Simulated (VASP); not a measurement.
# Si4Ge2Ru (P6/mmm) in VASP: single point with PBE

Aim: the single point of Si4Ge2Ru with PBE.

Program: VASP 6.6.1. These are calculated values, not measurements. Logs are shortened: lines on timing, memory, paths and dates and some standing lists are left out, and cuts for length are marked.

### Step 1. The cell of the first run

The structure is hexagonal, space group P6/mmm (No. 191). Conventional cell: a = 4.947 Å, b = 4.947 Å, c = 5.112 Å, α = 90.00°, β = 90.00°, γ = 120.00°. Si (site symmetry mmm) has 6 Si at 2.47 Å and 4 Ge at 2.93 Å within 3.3 Å. Within 3.3 Å of Si (site symmetry 6/mmm) lie 6 Si at 2.47 Å and 2 Ru at 2.56 Å. Ge (site symmetry -6m2) has 3 Ge at 2.86 Å and 3 Ru at 2.86 Å and 12 Si at 2.93 to 3.83 Å within 3.9 Å. Within 3.4 Å of Ru (site symmetry 6/mmm) lie 2 Si at 2.56 Å and 6 Ge at 2.86 Å.

The cell was generated, and may not be a known phase.

### Step 2. Single point, PBE

INCAR

```
PREC = Accurate ; ENCUT = 500
EDIFF = 1E-6 ; ISMEAR = 0
SIGMA = 0.2 ; LREAL = False
LASPH = True ; NELM = 120
ALGO = Normal ; ISIF = 2
LWAVE = False ; LCHARG = False
GGA = PE ; NBANDS = 38
GGA_COMPAT = False
```

KPOINTS

```
regular mesh
0
Gamma
  4 4 3
```

POSCAR

```
Si4Ge2Ru
1.0
    4.9468577725      0.0000000000      0.0000000000
   -2.4734288863      4.2841044999      0.0000000000
    0.0000000000      0.0000000000      5.1124324276
Si Ge Ru
4 2 1
Direct
    0.5000000000      0.0000000000      0.0000000000
    0.0000000000      0.5000000000      0.0000000000
    0.5000000000      0.5000000000      0.0000000000
    0.0000000000      0.0000000000      0.0000000000
    0.3333333333      0.6666666667      0.5000000000
    0.6666666667      0.3333333333      0.5000000000
    0.0000000000      0.0000000000      0.5000000000
```

Potentials or basis: VASP PAW PBE potentials, release 64 (Si, Ge_d, Ru_pv).

The run is started by

```console
$ cat potpaw_PBE.64/Si/POTCAR potpaw_PBE.64/Ge_d/POTCAR potpaw_PBE.64/Ru_pv/POTCAR > POTCAR
$ mpirun -np 1 vasp_std > vasp.out
```

OUTCAR:

```text
PREC = Accurate
   ENCUT = 500
   EDIFF = 1E-6
   ISMEAR = 0
   LREAL = False
   LASPH = True
   NELM = 120
   ISIF = 2
   GGA = PE

 ion  position               nearest neighbor table
   1  0.500  0.000  0.000-   2 2.47   2 2.47   4 2.47   4 2.47   3 2.47   3 2.47   6 2.93   5 2.93
                             6 2.93   5 2.93
   2  0.000  0.500  0.000-   1 2.47   1 2.47   3 2.47   3 2.47   4 2.47   4 2.47   6 2.93   5 2.93
                             6 2.93   5 2.93
   3  0.500  0.500  0.000-   4 2.47   4 2.47   2 2.47   2 2.47   1 2.47   1 2.47   6 2.93   5 2.93
                             6 2.93   5 2.93
   4  0.000  0.000  0.000-   3 2.47   3 2.47   1 2.47   1 2.47   2 2.47   2 2.47   7 2.56   7 2.56

   5  0.333  0.667  0.500-   6 2.86   6 2.86   7 2.86   7 2.86   7 2.86   6 2.86   2 2.93   2 2.93
                             1 2.93   1 2.93   3 2.93   3 2.93
   6  0.667  0.333  0.500-   5 2.86   5 2.86   7 2.86   7 2.86   7 2.86   5 2.86   2 2.93   2 2.93
                             1 2.93   1 2.93   3 2.93   3 2.93
   7  0.000  0.000  0.500-   4 2.56   4 2.56   6 2.86   5 2.86   6 2.86   5 2.86   6 2.86   5 2.86

  LATTYP: Found a hexagonal cell.
 ALAT       =     4.9468577725
 C/A-ratio  =     1.0334706722

  Lattice vectors:

 A1 = (   4.9468577725,   0.0000000000,   0.0000000000)
 A2 = (  -2.4734288863,   4.2841044999,   0.0000000000)
 A3 = (   0.0000000000,   0.0000000000,   5.1124324276)

Analysis of symmetry for initial positions (statically):
=====================================================================
 Subroutine PRICEL returns:
 Original cell was already a primitive cell.

 Routine SETGRP: Setting up the symmetry group for a
 hexagonal supercell.

 Subroutine GETGRP returns: Found 24 space group operations
 (whereof 24 operations were pure point group operations)
 out of a pool of 24 trial point group operations.

The static configuration has the point symmetry D_6h.

Analysis of symmetry for dynamics (positions and initial velocities):
=====================================================================
 Subroutine PRICEL returns:
 Original cell was already a primitive cell.

 Routine SETGRP: Setting up the symmetry group for a
 hexagonal supercell.

 Subroutine GETGRP returns: Found 24 space group operations
 (whereof 24 operations were pure point group operations)
 out of a pool of 24 trial point group operations.

The dynamic configuration has the point symmetry D_6h.

 Subroutine INISYM returns: Found 24 space group operations
 (whereof 24 operations are pure point group operations),
 and found     1 'primitive' translations

----------------------------------------------------------------------------------------

                                     Primitive cell

  volume of cell :     108.3470

  direct lattice vectors                    reciprocal lattice vectors
     4.946857772  0.000000000  0.000000000     0.202148525  0.116710505  0.000000000
    -2.473428886  4.284104500  0.000000000     0.000000000  0.233421010  0.000000000
     0.000000000  0.000000000  5.112432428     0.000000000  0.000000000  0.195601607

  length of vectors
     4.946857772  4.946857773  5.112432428     0.233421010  0.233421010  0.195601607

  position of ions in fractional coordinates (direct lattice)
     0.500000000  0.000000000  0.000000000
     0.000000000  0.500000000  0.000000000
     0.500000000  0.500000000  0.000000000
     0.000000000  0.000000000  0.000000000
     0.333333333  0.666666667  0.500000000
     0.666666667  0.333333333  0.500000000
     0.000000000  0.000000000  0.500000000

  ion indices of the primitive-cell ions
   primitive index   ion index
                 1           1
                 2           2
                 3           3
                 4           4
                 5           5
                 6           6
                 7           7

----------------------------------------------------------------------------------------

 KPOINTS: regular mesh

Automatic generation of k-mesh.
 Grid dimensions read from file:
 generate k-points for:    4    4    3

 Generating k-lattice:

  Cartesian coordinates                     Fractional coordinates (reciprocal lattice)
     0.050537131  0.029177626  0.000000000     0.250000000  0.000000000  0.000000000
     0.000000000  0.058355253  0.000000000     0.000000000  0.250000000  0.000000000
     0.000000000  0.000000000  0.065200536     0.000000000  0.000000000  0.333333333

  Length of vectors
     0.058355253  0.058355253  0.065200536

  Shift w.r.t. Gamma in fractional coordinates (k-lattice)
     0.000000000  0.000000000  0.000000000

 Subroutine IBZKPT returns following result:
 ===========================================

 Found      8 irreducible k-points:

 Following reciprocal coordinates:
            Coordinates               Weight
  0.000000  0.000000  0.000000      1.000000
  0.250000 -0.000000  0.000000      6.000000
  0.500000 -0.000000  0.000000      3.000000
  0.250000  0.250000  0.000000      6.000000
  0.000000  0.000000  0.333333      2.000000
  0.250000 -0.000000  0.333333     12.000000
  0.500000 -0.000000  0.333333      6.000000
  0.250000  0.250000  0.333333     12.000000
   k-points           NKPTS =      8   k-points in BZ     NKDIM =      8   number of bands    NBANDS=     38
   number of dos      NEDOS =    301   number of ions     NIONS =      7
   total plane-waves  NPLWV =  51840
   dimension x,y,z NGX =    36 NGY =   36 NGZ =   40
   dimension x,y,z NGXF=    72 NGYF=   72 NGZF=   80
   ions per type =               4   2   1
   NGX,Y,Z   is equivalent  to a cutoff of  12.10, 12.10, 13.01 a.u.
   NGXF,Y,Z  is equivalent  to a cutoff of  24.20, 24.20, 26.01 a.u.
 SYSTEM =  unknown system
   PREC   = accura    normal or accurate (medium, high low for compatibility)
   ISTART =      0    job   : 0-new  1-cont  2-samecut
   ICHARG =      2    charge: 1-file 2-atom 10-const
   ISPIN  =      1    spin polarized calculation?
   LNONCOLLINEAR =      F non collinear calculations
   LSORBIT =      F    spin-orbit coupling
   LASPH  =      T    aspherical Exc in radial PAW
   ENCUT  =  500.0 eV  36.75 Ry    6.06 a.u.   9.02  9.02  9.32*2*pi/ulx,y,z
   NELM   =    120;   NELMIN=  2; NELMDL= -5     # of ELM steps
   EDIFF  = 0.1E-05   stopping-criterion for ELM
   LREAL  =      F    real-space projection
   EDIFFG = 0.1E-04   stopping-criterion for IOM
   NSW    =      0    number of steps for IOM
   IBRION =     -1    ionic relax: 0-MD 1-quasi-New 2-CG
   NFREE  =      0    steps in history (QN), initial steepest desc. (CG)
   ISIF   =      2    stress and relaxation
   ISYM   =      2    0-nonsym 1-usesym 2-fastsym
   POTIM  = 0.5000    time-step for ionic-motion
   TEBEG  =    0.0;   TEEND  =   0.0 temperature during run
   PSTRESS=    0.0 pullay stress
   NELECT =      58.0000    total number of electrons
   NUPDOWN=      -1.0000    fix difference up-down
   EMIN   =  10.00;   EMAX   =-10.00  energy-range for DOS
   EFERMI =   0.00;   METHOD = LEGACY
   ISMEAR =     0;   SIGMA  =   0.20  broadening in eV -4-tet -1-fermi 0-gaus
   EFERMI_NEDOS =   21; number of points for ismear=-14 and -15
   IALGO  =     38    algorithm
   IMIX   =      4    mixing-type and parameters
     AMIX     =   0.40;   BMIX     =  1.00
     AMIX_MAG =   1.60;   BMIX_MAG =  1.00
  volume/ion in A,a.u.               =      15.48       104.45
  Fermi-wavevector in a.u.,A,eV,Ry     =   1.329266  2.511948 24.040779  1.766947
  Thomas-Fermi vector in A             =   2.458441
   LORBIT       =      0    0 simple, 1 ext, 2 COOP (PROOUT), +10 PAW based schemes
   GGA     = PE    functional components
   LHFCALC =     F    Hartree Fock is set to
   AEXX    =    0.0000 exact exchange contribution
   IVDW    =     0    specifies the selected vdW correction
   LEPSILON=     F    determine dielectric tensor
   LRPA    =     F    only Hartree local field effects (RPA)
 non-spin polarized calculation
 Gauss-broadening in eV      SIGMA  =   0.20
  energy-cutoff  :      500.00
  volume of cell :      108.35
 maximum number of plane-waves:      2769
   NGX = 19   NGY = 19   NGZ = 19

 number of electron      57.9999965 magnetization

 Free energy of the ion-electron system (eV)
  ---------------------------------------------------
  ext. energy  EPLUGINS =         0.00000000
  ---------------------------------------------------
  free energy    TOTEN  =       -36.05215534 eV

  energy without entropy =      -35.95820348  energy(sigma->0) =      -36.00517941

 E-fermi :   9.2334     XC(G=0): -11.5997

 val. band max:        9.2308696999   @ k =   0.5000  -0.0000   0.0000
 cond. band min:       9.2351144223   @ k =   0.2500   0.2500   0.3333
 fundamental gap:      0.0042447224
 Fermi energy:         9.2334312186

 k-point     1 :       0.0000    0.0000    0.0000
  band No.  band energies     occupation
      1     -32.7892      2.00000
      2     -32.7378      2.00000
      3     -32.7378      2.00000
      4     -15.4291      2.00000
      5     -15.3992      2.00000
      6     -15.3992      2.00000
[... 30 lines left out ...]
     37      14.2172      0.00000
     38      14.5908      0.00000

 k-point     2 :       0.2500   -0.0000    0.0000
  band No.  band energies     occupation
      1     -32.7892      2.00000
      2     -32.7381      2.00000
      3     -32.7378      2.00000
      4     -15.4254      2.00000
      5     -15.4008      2.00000
      6     -15.3992      2.00000
[... 30 lines left out ...]
     37      13.3274      0.00000
     38      13.9517      0.00000

 k-point     3 :       0.5000   -0.0000    0.0000
  band No.  band energies     occupation
      1     -32.7892      2.00000
      2     -32.7384      2.00000
      3     -32.7379      2.00000
      4     -15.4173      2.00000
      5     -15.4170      2.00000
      6     -15.4023      2.00000
[... 30 lines left out ...]
     37      14.3357      0.00000
     38      14.9575      0.00000

 k-point     4 :       0.2500    0.2500    0.0000
  band No.  band energies     occupation
      1     -32.7892      2.00000
      2     -32.7383      2.00000
      3     -32.7380      2.00000
      4     -15.4201      2.00000
      5     -15.4100      2.00000
      6     -15.4082      2.00000
[... 30 lines left out ...]
     37      13.9491      0.00000
     38      14.3845      0.00000

 k-point     5 :       0.0000    0.0000    0.3333
  band No.  band energies     occupation
      1     -32.7897      2.00000
      2     -32.7378      2.00000
      3     -32.7378      2.00000
      4     -15.4280      2.00000
      5     -15.3995      2.00000
      6     -15.3995      2.00000
[... 30 lines left out ...]
     37      13.5611      0.00000
     38      15.7820      0.00000

 k-point     6 :       0.2500   -0.0000    0.3333
  band No.  band energies     occupation
      1     -32.7897      2.00000
      2     -32.7381      2.00000
      3     -32.7378      2.00000
      4     -15.4245      2.00000
      5     -15.4012      2.00000
      6     -15.3989      2.00000
[... 30 lines left out ...]
     37      13.6315      0.00000
     38      13.8017      0.00000

 k-point     7 :       0.5000   -0.0000    0.3333
  band No.  band energies     occupation
      1     -32.7897      2.00000
      2     -32.7384      2.00000
      3     -32.7379      2.00000
      4     -15.4170      2.00000
      5     -15.4162      2.00000
      6     -15.4027      2.00000
[... 30 lines left out ...]
     37      13.3171      0.00000
     38      13.5638      0.00000

 k-point     8 :       0.2500    0.2500    0.3333
  band No.  band energies     occupation
      1     -32.7897      2.00000
      2     -32.7383      2.00000
      3     -32.7380      2.00000
      4     -15.4195      2.00000
      5     -15.4095      2.00000
      6     -15.4081      2.00000
[... 30 lines left out ...]
     37      13.7718      0.00000
     38      14.1232      0.00000

------------------------ aborting loop because EDIFF is reached ----------------------------------------

  FORCE on cell =-STRESS in cart. coord.  units (eV):
  Direction    XX          YY          ZZ          XY          YZ          ZX
  --------------------------------------------------------------------------------------
  -------------------------------------------------------------------------------------
  Total        0.0319860      0.0319860      0.0909403     -0.0000000     -0.0000000      0.0000000
  in kB        0.4729912      0.4729912      1.3447762     -0.0000000     -0.0000000      0.0000000
  external PRESSURE =       0.7635862 kB  Pullay stress =       0.0000000 kB

 VOLUME and BASIS-vectors are now :
 -----------------------------------------------------------------------------
  energy-cutoff  :      500.00
  volume of cell :      108.35
      direct lattice vectors                 reciprocal lattice vectors
     4.946857772  0.000000000  0.000000000     0.202148525  0.116710505  0.000000000
    -2.473428886  4.284104500  0.000000000     0.000000000  0.233421010  0.000000000
     0.000000000  0.000000000  5.112432428     0.000000000  0.000000000  0.195601607

 POSITION                                       TOTAL-FORCE (eV/Angst)
 -----------------------------------------------------------------------------------
      2.47343      0.00000      0.00000         0.000000      0.000000     -0.000000
     -1.23671      2.14205      0.00000        -0.000000      0.000000     -0.000000
      1.23671      2.14205      0.00000        -0.000000      0.000000     -0.000000
      0.00000      0.00000      0.00000         0.000000      0.000000     -0.000000
     -0.00000      2.85607      2.55622         0.000000      0.000000      0.000000
      2.47343      1.42803      2.55622        -0.000000      0.000000     -0.000000
      0.00000      0.00000      2.55622         0.000000      0.000000     -0.000000
 -----------------------------------------------------------------------------------
    total drift:                                0.000000      0.000000     -0.000000

  FREE ENERGIE OF THE ION-ELECTRON SYSTEM (eV)
  ---------------------------------------------------
  free  energy   TOTEN  =       -36.0521553391 eV

  energy  without entropy=      -35.9582034768  energy(sigma->0) =      -36.00517941
```

It took 25 s on 1 thread of Intel Xeon (Emerald Rapids), shared host; peak memory 0.23 GiB.

Results:

- Free energy: -36.0522 eV
- Pressure: 0.1 GPa
- Band gap on the k mesh: zero (bands 29 and 30 overlap by 0.79 eV)

Caveat: the k points lie up to 0.41 Å⁻¹ apart, too coarse for converged energies and pressures of a metal.
